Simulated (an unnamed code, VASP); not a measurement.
# One calculation of AlNi, two programs

INCAR

```
SYSTEM = AlNi
  ALGO = Normal
  EDIFF = 1E-7
  EDIFFG = -0.001
  ENCUT = 600
  GGA_COMPAT = .FALSE.
  IBRION = 2
  ISIF = 3
  ISMEAR = -1
  LASPH = .TRUE.
  LCHARG = .FALSE.
  LREAL = .FALSE.
  LWAVE = .FALSE.
  NELM = 120
  NELMIN = 4
  NSW = 80
  PREC = Accurate
  SIGMA = 0.15
```

The input KPOINTS:

```
k-points
0
G
  16 16 16
  0 0 0
```

The input POSCAR:

```
AlNi
1.0
    2.0002936820     -2.0003215682      0.0000000000
    2.0002936820      2.0003215682      0.0000000000
    0.0000000000      0.0000000000      2.8396417507
Al Ni
1 1
Direct
    0.0000000000      0.0000000000      0.0000000000
    0.5000000000      0.5000000000      0.5000000000
```

Input for the unnamed code:

```yaml
crystal:
  lattice:
    - [2.000293682, -2.0003215682, 0.0]
    - [2.000293682, 2.0003215682, 0.0]
    - [0.0, 0.0, 2.8396417507]
  atoms:
    - { symbol: Al, position: [0.0, 0.0, 0.0] }
    - { symbol: Ni, position: [0.5, 0.5, 0.5] }
basis:
  ecutwfc: 420
kpoints:
  mp_grid: { grid: [16, 16, 16] }
hamiltonian:
  xc: lda
scf:
  occupations: { method: fermi_dirac, width: 0.15 }
output:
  forces: true
  stress: true
  eigenvalues: true
relax:
  adjacent_minimum: "off"
  f_tol: 0.001
  max_steps: 60
  cell: { stress_tol: 0.01 }
```

Alike in both runs: task relaxation of cell and atoms; functional LDA; k mesh 16 × 16 × 16; occupations fermi-dirac, width 0.15 eV; no spin polarisation.

|  | VASP | unnamed code |
| --- | --- | --- |
| version | VASP 6.6.1 | unnamed code |
| potentials or method | VASP PAW LDA potentials, release 64 (Al, Ni) | scalar-relativistic, plane waves, PAW |
| plane-wave cutoff (eV) | 600 | 420 |
| valence electrons in the cell | 13 | 21 |

|  | VASP | unnamed code | unnamed code less VASP |
| --- | --- | --- | --- |
| gap on the k mesh at the Fermi level, each at its own relaxed structure (eV) | none | none | - |
| relaxed volume (Å³/atom) | 11.39 | 11.37 | -0.018 |
| relaxed length of the cell vector where the two differ most in proportion (Å) | 2.835 | 2.833 | -0.0015 |

LDA's correlation is that of Perdew and Zunger in VASP and of Perdew and Wang (1992) in the unnamed code. A gap of «none» marks a metal or a gap that the smearing closes. VASP's potentials hold 13 valence electrons a cell and the unnamed code's 21, so a difference there can come from the potentials and not from the codes. The unnamed code's warnings: near symmetry operations not taken.

Cost of the runs:

|  | unnamed code | VASP |
| --- | --- | --- |
| wall time | 27 s | not given |
| run on | 2 threads | 1 core |
| processor | Intel Xeon Platinum 8259CL (Skylake/Cascade Lake) | virtual AMD Turin |
| launch command | `dft run input.yaml --threads 2 --pin off --max-ram 6144MiB --backend cpu --events-out ev --progress --plain --runs-dir out` | `mpirun -np 1 vasp_std > vasp.out` |

Each run was timed once on a shared host, so it is rough. The unnamed code's time covers its whole relaxation, of 4 steps. The unnamed code was a development build.
